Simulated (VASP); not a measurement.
# B3C2 (P6/mmm) in VASP: relaxation of cell and atoms with PBE

Aim: the relaxation of cell and atoms of B3C2 with PBE.

All numbers are computed with VASP 6.6.1; they aren't measurements. Logs are shortened: lines on timing, memory, paths and dates and some standing lists are left out, and cuts for length are marked.

## 1. The cell of the first run

The structure is hexagonal, space group P6/mmm (No. 191). Conventional cell: a = 4.030 Å, b = 4.030 Å, c = 6.678 Å, α = 90.00°, β = 90.00°, γ = 120.00°. Within 1.8 Å of B (site symmetry mm2) lie 4 B at 1.34 to 1.55 Å. Within 2.7 Å of C (site symmetry mmm) lie 6 C at 2.02 Å. C (site symmetry 6/mmm) has 6 C at 2.02 Å within 2.7 Å.

The cell was generated, and may not be a known phase.

## 2. Relaxation of cell and atoms, PBE

INCAR

```
PREC = Accurate
ENCUT = 600
EDIFF = 1E-7
ISMEAR = 0
SIGMA = 0.2
LREAL = F
LASPH = T
NELM = 120
ALGO = Normal
ISIF = 3
LWAVE = F
LCHARG = F
GGA = PE
IBRION = 2
NSW = 36
EDIFFG = -0.08
GGA_COMPAT = F
NELMIN = 4
```

KPOINTS

```
Automatic mesh
0
Gamma
  5 5 3
```

POSCAR

```
B3C2
1.0
    4.0304871300      0.0000000000      0.0000000000
   -2.0152435600      3.4905042400      0.0000000000
    0.0000000000      0.0000000000      6.6781871900
B C
6 4
Direct
    0.7773000400      0.2226999600      0.5000000000
    0.7773000400      0.5546000800      0.5000000000
    0.4453999200      0.2226999600      0.5000000000
    0.2226999600      0.7773000400      0.5000000000
    0.2226999600      0.4453999200      0.5000000000
    0.5546000800      0.7773000400      0.5000000000
    0.5000000000      0.0000000000      0.0000000000
    0.0000000000      0.5000000000      0.0000000000
    0.5000000000      0.5000000000      0.0000000000
    0.0000000000      0.0000000000      0.0000000000
```

Potentials or basis: VASP PAW PBE potentials, release 64 (B, C).

Started as:

```
$ cat potpaw_PBE.64/B/POTCAR potpaw_PBE.64/C/POTCAR > POTCAR
$ mpirun -np 1 vasp_std > vasp.out
```

OUTCAR:

```text
PREC = Accurate
   ENCUT = 600
   EDIFF = 1E-7
   ISMEAR = 0
   LREAL = F
   LASPH = T
   NELM = 120
   ISIF = 3
   GGA = PE
   IBRION = 2
   NSW = 36
   EDIFFG = -0.08
   NELMIN = 4

 ion  position               nearest neighbor table
   1  0.777  0.223  0.500-   2 1.34   3 1.34   6 1.55   5 1.55   4 2.05   4 2.05
   2  0.777  0.555  0.500-   1 1.34   3 1.34   6 1.55   4 1.55   5 2.05   5 2.05
   3  0.445  0.223  0.500-   2 1.34   1 1.34   4 1.55   5 1.55   6 2.05   6 2.05
   4  0.223  0.777  0.500-   5 1.34   6 1.34   3 1.55   2 1.55   1 2.05   1 2.05
   5  0.223  0.445  0.500-   4 1.34   6 1.34   3 1.55   1 1.55   2 2.05   2 2.05
   6  0.555  0.777  0.500-   5 1.34   4 1.34   1 1.55   2 1.55   3 2.05   3 2.05
   7  0.500  0.000  0.000-   9 2.02   9 2.02   8 2.02   8 2.02  10 2.02  10 2.02
   8  0.000  0.500  0.000-  10 2.02  10 2.02   7 2.02   7 2.02   9 2.02   9 2.02
   9  0.500  0.500  0.000-   7 2.02   7 2.02  10 2.02  10 2.02   8 2.02   8 2.02
  10  0.000  0.000  0.000-   8 2.02   8 2.02   9 2.02   9 2.02   7 2.02   7 2.02

  LATTYP: Found a hexagonal cell.
 ALAT       =     4.0304871300
 C/A-ratio  =     1.6569181279

  Lattice vectors:

 A1 = (   4.0304871300,   0.0000000000,   0.0000000000)
 A2 = (  -2.0152435600,   3.4905042400,   0.0000000000)
 A3 = (   0.0000000000,   0.0000000000,   6.6781871900)

Analysis of symmetry for initial positions (statically):
=====================================================================
 Subroutine PRICEL returns:
 Original cell was already a primitive cell.

 Routine SETGRP: Setting up the symmetry group for a
 hexagonal supercell.

 Subroutine GETGRP returns: Found 24 space group operations
 (whereof 24 operations were pure point group operations)
 out of a pool of 24 trial point group operations.

The static configuration has the point symmetry D_6h.

Analysis of symmetry for dynamics (positions and initial velocities):
=====================================================================
 Subroutine PRICEL returns:
 Original cell was already a primitive cell.

 Routine SETGRP: Setting up the symmetry group for a
 hexagonal supercell.

 Subroutine GETGRP returns: Found 24 space group operations
 (whereof 24 operations were pure point group operations)
 out of a pool of 24 trial point group operations.

The dynamic configuration has the point symmetry D_6h.

 Subroutine INISYM returns: Found 24 space group operations
 (whereof 24 operations are pure point group operations),
 and found     1 'primitive' translations

----------------------------------------------------------------------------------------

                                     Primitive cell

  volume of cell :      93.9516

  direct lattice vectors                    reciprocal lattice vectors
     4.030487130  0.000000000  0.000000000     0.248108967  0.143245779  0.000000000
    -2.015243560  3.490504240  0.000000000     0.000000000  0.286491559  0.000000000
     0.000000000  0.000000000  6.678187190     0.000000000  0.000000000  0.149741235

  length of vectors
     4.030487130  4.030487124  6.678187190     0.286491558  0.286491559  0.149741235

  position of ions in fractional coordinates (direct lattice)
     0.777300040  0.222699960  0.500000000
     0.777300040  0.554600080  0.500000000
     0.445399920  0.222699960  0.500000000
     0.222699960  0.777300040  0.500000000
     0.222699960  0.445399920  0.500000000
     0.554600080  0.777300040  0.500000000
     0.500000000  0.000000000  0.000000000
     0.000000000  0.500000000  0.000000000
     0.500000000  0.500000000  0.000000000
     0.000000000  0.000000000  0.000000000

  ion indices of the primitive-cell ions
   primitive index   ion index
                 1           1
                 2           2
                 3           3
                 4           4
                 5           5
                 6           6
                 7           7
                 8           8
                 9           9
                10          10

----------------------------------------------------------------------------------------

 KPOINTS: Automatic mesh

Automatic generation of k-mesh.
 Grid dimensions read from file:
 generate k-points for:    5    5    3

 Generating k-lattice:

  Cartesian coordinates                     Fractional coordinates (reciprocal lattice)
     0.049621793  0.028649156  0.000000000     0.200000000  0.000000000  0.000000000
     0.000000000  0.057298312  0.000000000     0.000000000  0.200000000  0.000000000
     0.000000000  0.000000000  0.049913745     0.000000000  0.000000000  0.333333333

  Length of vectors
     0.057298312  0.057298312  0.049913745

  Shift w.r.t. Gamma in fractional coordinates (k-lattice)
     0.000000000  0.000000000  0.000000000

 Subroutine IBZKPT returns following result:
 ===========================================

 Found     10 irreducible k-points:

 Following reciprocal coordinates:
            Coordinates               Weight
  0.000000  0.000000  0.000000      1.000000
  0.200000  0.000000  0.000000      6.000000
  0.400000  0.000000  0.000000      6.000000
  0.200000  0.200000  0.000000      6.000000
  0.400000  0.200000  0.000000      6.000000
  0.000000  0.000000  0.333333      2.000000
  0.200000  0.000000  0.333333     12.000000
  0.400000  0.000000  0.333333     12.000000
  0.200000  0.200000  0.333333     12.000000
  0.400000  0.200000  0.333333     12.000000
   k-points           NKPTS =     10   k-points in BZ     NKDIM =     10   number of bands    NBANDS=     23
   number of dos      NEDOS =    301   number of ions     NIONS =     10
   total plane-waves  NPLWV =  55296
   dimension x,y,z NGX =    32 NGY =   32 NGZ =   54
   dimension x,y,z NGXF=    64 NGYF=   64 NGZF=  108
   ions per type =               6   4
   NGX,Y,Z   is equivalent  to a cutoff of  13.20, 13.20, 13.44 a.u.
   NGXF,Y,Z  is equivalent  to a cutoff of  26.40, 26.40, 26.89 a.u.
 SYSTEM =  unknown system
   PREC   = accura    normal or accurate (medium, high low for compatibility)
   ISTART =      0    job   : 0-new  1-cont  2-samecut
   ICHARG =      2    charge: 1-file 2-atom 10-const
   ISPIN  =      1    spin polarized calculation?
   LNONCOLLINEAR =      F non collinear calculations
   LSORBIT =      F    spin-orbit coupling
   LASPH  =      T    aspherical Exc in radial PAW
   ENCUT  =  600.0 eV  44.10 Ry    6.64 a.u.   8.05  8.05 13.34*2*pi/ulx,y,z
   NELM   =    120;   NELMIN=  4; NELMDL= -5     # of ELM steps
   EDIFF  = 0.1E-06   stopping-criterion for ELM
   LREAL  =      F    real-space projection
   EDIFFG = -.8E-01   stopping-criterion for IOM
   NSW    =     36    number of steps for IOM
   IBRION =      2    ionic relax: 0-MD 1-quasi-New 2-CG
   NFREE  =      1    steps in history (QN), initial steepest desc. (CG)
   ISIF   =      3    stress and relaxation
   ISYM   =      2    0-nonsym 1-usesym 2-fastsym
   POTIM  = 0.5000    time-step for ionic-motion
   TEBEG  =    0.0;   TEEND  =   0.0 temperature during run
   PSTRESS=    0.0 pullay stress
   NELECT =      34.0000    total number of electrons
   NUPDOWN=      -1.0000    fix difference up-down
   EMIN   =  10.00;   EMAX   =-10.00  energy-range for DOS
   EFERMI =   0.00;   METHOD = LEGACY
   ISMEAR =     0;   SIGMA  =   0.20  broadening in eV -4-tet -1-fermi 0-gaus
   EFERMI_NEDOS =   21; number of points for ismear=-14 and -15
   IALGO  =     38    algorithm
   IMIX   =      4    mixing-type and parameters
     AMIX     =   0.40;   BMIX     =  1.00
     AMIX_MAG =   1.60;   BMIX_MAG =  1.00
  volume/ion in A,a.u.               =       9.40        63.40
  Fermi-wavevector in a.u.,A,eV,Ry     =   1.166630  2.204611 18.517868  1.361025
  Thomas-Fermi vector in A             =   2.303140
   LORBIT       =      0    0 simple, 1 ext, 2 COOP (PROOUT), +10 PAW based schemes
   GGA     = PE    functional components
   LHFCALC =     F    Hartree Fock is set to
   AEXX    =    0.0000 exact exchange contribution
   IVDW    =     0    specifies the selected vdW correction
   LEPSILON=     F    determine dielectric tensor
   LRPA    =     F    only Hartree local field effects (RPA)
 conjugate gradient relaxation of ions
 non-spin polarized calculation
 Gauss-broadening in eV      SIGMA  =   0.20
  energy-cutoff  :      600.00
  volume of cell :       93.95
 maximum number of plane-waves:      3156
   NGX = 17   NGY = 17   NGZ = 27

--------------------------------------- Ionic step        1  -------------------------------------------

 number of electron      34.0000000 magnetization

 Free energy of the ion-electron system (eV)
  ---------------------------------------------------
  ext. energy  EPLUGINS =         0.00000000
  ---------------------------------------------------
  free energy    TOTEN  =       -47.16810655 eV

  energy without entropy =      -47.06395084  energy(sigma->0) =      -47.11602870

------------------------ aborting loop because EDIFF is reached ----------------------------------------

  FORCE on cell =-STRESS in cart. coord.  units (eV):
  Direction    XX          YY          ZZ          XY          YZ          ZX
  --------------------------------------------------------------------------------------
  -------------------------------------------------------------------------------------
  Total       42.9639552     42.9639551      0.4061558      0.0000001      0.0000000      0.0000000
  in kB      732.6735956    732.6735938      6.9262618      0.0000010      0.0000000      0.0000000
  external PRESSURE =     490.7578170 kB  Pullay stress =       0.0000000 kB
[... 73 lines left out ...]
  energy  without entropy=       -5.6039915146  energy(sigma->0) =       -5.67900847

--------------------------------------- Ionic step        3  -------------------------------------------

 number of electron      33.9999998 magnetization

 E-fermi :   2.3933     XC(G=0):  -9.9380

 val. band max:        2.3394009130   @ k =   0.4000   0.2000   0.3333
 cond. band min:       2.4282843368   @ k =   0.4000   0.0000   0.3333
 fundamental gap:      0.0888834238
 Fermi energy:         2.3932845397

 k-point     1 :       0.0000    0.0000    0.0000
  band No.  band energies     occupation
      1     -12.0673      2.00000
      2     -11.2006      2.00000
      3      -5.3574      2.00000
      4      -5.3574      2.00000
      5      -4.9510      2.00000
      6      -3.4371      2.00000
[... 286 lines left out ...]
  FREE ENERGIE OF THE ION-ELECTRON SYSTEM (eV)
  ---------------------------------------------------
  free  energy   TOTEN  =       -45.8843197685 eV

  energy  without entropy=      -45.7704997713  energy(sigma->0) =      -45.82740977

 E-fermi :   3.2700     XC(G=0): -10.1825

 val. band max:        3.2693567682   @ k =   0.2000   0.2000   0.3333
 cond. band min:       3.3077179509   @ k =   0.2000   0.0000   0.0000
 fundamental gap:      0.0383611828
 Fermi energy:         3.2700194879

 k-point     1 :       0.0000    0.0000    0.0000
  band No.  band energies     occupation
      1     -12.4196      2.00000
      2     -11.7878      2.00000
      3      -5.9353      2.00000
      4      -5.9353      2.00000
      5      -4.4090      2.00000
      6      -4.2632      2.00000
[... 249 lines left out ...]
     22       6.1231      0.00000
     23       6.8925      0.00000

[... ionic steps 4 to 8 ...]

--------------------------------------- Ionic step        9  -------------------------------------------

 number of electron      33.9999999 magnetization

------------------------ aborting loop because EDIFF is reached ----------------------------------------

  FORCE on cell =-STRESS in cart. coord.  units (eV):
  Direction    XX          YY          ZZ          XY          YZ          ZX
  --------------------------------------------------------------------------------------
  -------------------------------------------------------------------------------------
  Total       -0.7214002     -0.7214002      0.1884071     -0.0000000     -0.0000000     -0.0000000
  in kB      -10.3600034    -10.3600034      2.7057077     -0.0000000     -0.0000000     -0.0000000
  external PRESSURE =      -6.0047664 kB  Pullay stress =       0.0000000 kB
[... 73 lines left out ...]
  energy  without entropy=      -52.8486563844  energy(sigma->0) =      -52.88112427

--------------------------------------- Ionic step       11  -------------------------------------------

 number of electron      34.0000000 magnetization

 Free energy of the ion-electron system (eV)
  ---------------------------------------------------
  ext. energy  EPLUGINS =         0.00000000
  ---------------------------------------------------
  free energy    TOTEN  =       -53.06509832 eV

  energy without entropy =      -53.01259208  energy(sigma->0) =      -53.03884520

 E-fermi :   2.2767     XC(G=0):  -9.7087

 val. band max:        2.1962768593   @ k =   0.2000   0.0000   0.0000
 cond. band min:       2.3344379668   @ k =   0.2000   0.2000   0.3333
 fundamental gap:      0.1381611075
 Fermi energy:         2.2767304043

 k-point     1 :       0.0000    0.0000    0.0000
  band No.  band energies     occupation
      1     -12.2706      2.00000
      2     -11.2386      2.00000
      3      -6.4474      2.00000
      4      -6.4474      2.00000
      5      -6.1531      2.00000
      6      -4.3794      2.00000
[... 286 lines left out ...]
  FREE ENERGIE OF THE ION-ELECTRON SYSTEM (eV)
  ---------------------------------------------------
  free  energy   TOTEN  =       -53.0650983154 eV

  energy  without entropy=      -53.0125920838  energy(sigma->0) =      -53.03884520

 reached required accuracy - stopping structural energy minimisation
```

Wall time 5.6 min (1 thread of Intel Xeon 8481C, shared host); peak memory 0.23 GiB.

What came out:

* Free energy: -53.0651 eV
* Relaxed volume: 11.09 Å³/atom
* Relaxed cell: a = 4.376 Å, b = 4.376 Å, c = 6.688 Å, α = 90.00°, β = 90.00°, γ = 120.00°
* Space group after relaxing (to 0.1 Å): P6/mmm (No. 191)
* Pressure after relaxing: 0.8 GPa
* Largest force after relaxing: 0.064 eV/Å
* Band gap on the k mesh: zero (bands 17 and 18 overlap by 2.04 eV)

Forces on the atoms (eV/Å):
```
B   -0.056  0.032  0.000
B    0.000 -0.064  0.000
B    0.056  0.032  0.000
B    0.056 -0.032  0.000
B    0.000  0.064  0.000
B   -0.056 -0.032  0.000
C    0.000  0.000  0.000
C    0.000  0.000  0.000
C    0.000  0.000  0.000
C    0.000  0.000  0.000
```

Stress tensor (GPa, compression positive):
```
1.04 0.00 0.00
0.00 1.04 0.00
0.00 0.00 0.28
```

Final structure:
```
CELL_PARAMETERS angstrom
4.37603 0.00000 0.00000
-2.18802 3.78976 0.00000
0.00000 0.00000 6.68830
ATOMIC_POSITIONS crystal
B 0.78833 0.21167 0.50000
B 0.78833 0.57666 0.50000
B 0.42334 0.21167 0.50000
B 0.21167 0.78833 0.50000
B 0.21167 0.42334 0.50000
B 0.57666 0.78833 0.50000
C 0.50000 0.00000 0.00000
C 0.00000 0.50000 0.00000
C 0.50000 0.50000 0.00000
C 0.00000 0.00000 0.00000
```

Caveat: the k points lie up to 0.33 Å⁻¹ apart in the final cell, too coarse for converged energies and pressures of a metal; the volume moved by over 15 % at a fixed basis, so the end points are rough; this functional lacks dispersion, which binds layers or chains, so the pressure and a relaxed spacing across them are unreliable; the relaxation stopped at a loose force limit of 0.08 eV/Å, so its end isn't a converged minimum.

The gap in the log of VASP goes by the Fermi energy; the results here count the filled bands.